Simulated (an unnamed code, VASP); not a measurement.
Two plane-wave programs on PtSe2

```
Pt Se
1.0
     3.72890    0.00000    0.00000
    -1.86445    3.22932    0.00000
     0.00000    0.00000    5.04870
Pt Se
1 2
Direct
  0.00000 0.00000 0.00000
  0.33333 0.66667 0.25543
  0.66667 0.33333 0.74457
```

Alike in both runs: task single point; functional r2SCAN; k mesh 8 × 8 × 6; occupations gaussian, width 0.05 eV; non-collinear spin, spin-orbit coupling.

```csv
,VASP,unnamed code
version,VASP 6.6.1,unnamed code
potentials or method,"VASP PAW PBE potentials, release 64 (Pt, Se)","plane waves, PAW"
plane-wave cutoff (eV),520,500
valence electrons in the cell,22,50
```

|  | VASP | unnamed code | unnamed code less VASP |
| --- | --- | --- | --- |
| pressure (GPa) | 3.3 | 3.0 | -0.22 |
| traceless stress, the component that is largest in VASP (GPa) | -0.13 | 0.00 | +0.124 |
| rms of the force components (eV/Å) | 0.026 | 0.005 | -0.0203 |

VASP's potentials were made for PBE, not for r2SCAN. Atom by atom the forces differ by 0.020 eV/Å (rms over components). VASP's potentials hold 22 valence electrons a cell and the unnamed code's 50, so a difference there can come from the potentials and not from the codes.

How long it took:

- unnamed code: 95 s of wall time on 4 threads of an Arm Neoverse V1, started by `dft run input.yaml --threads 4 --pin off --max-ram 9216MiB --backend cpu --events-out ev --progress --plain --runs-dir out`.

Each time is that of a single run on a host shared with other jobs, which can slow it. A run may also have computed things that aren't shown. The unnamed code was a development build. These times show the scale of the cost.
